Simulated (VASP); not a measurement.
Runs of VASP 6.6.1 on TiSe. The structure is that of space group Pm-3m (No. 221), or close to it. The cells are those of the table. The cell was generated, and may not be a known phase.

```csv
task,spin,cell,k mesh,cutoff (eV),gap on the mesh (eV),pressure (GPa),moment (μB)
single point,collinear,"a = 3.301 Å, 2 atoms",6 × 6 × 6,520,none,-8.4,0.00
relaxation of cell and atoms,collinear,"relaxed from a = 3.301 Å, 2 atoms",6 × 6 × 6,600,none,0.0,0.00
single point,collinear,"a = 3.205 Å, 2 atoms",6 × 6 × 6,520,none,0.2,0.00
single point,off,"a = 3.204 Å, 2 atoms",18 × 18 × 18,520,none,(a),-
```

Alike in all rows: level PBE; potentials or basis VASP PAW PBE potentials, release 64 (Ti_sv, Se); smearing gaussian 0.1 eV.

Question: Fill in the values left out.

Answer: (a) 0.1.

Caveats: the cell stands under tension (at least some runs).

A k mesh can miss the band edges, and the runs leave out spin-orbit coupling on Se.

A gap of «none» marks levels without a gap at the run's occupations.

Wall times with 2 atoms in the input: PBE single point (3 runs), 41 to 75 s each; PBE cell relaxation, 1.7 min. They ran on one MPI rank of Intel Xeon 8259CL. Launch command: `mpirun -np 1 vasp_std > vasp.out`. This isn't a like-for-like benchmark. The hosts were shared, so the times are rough.
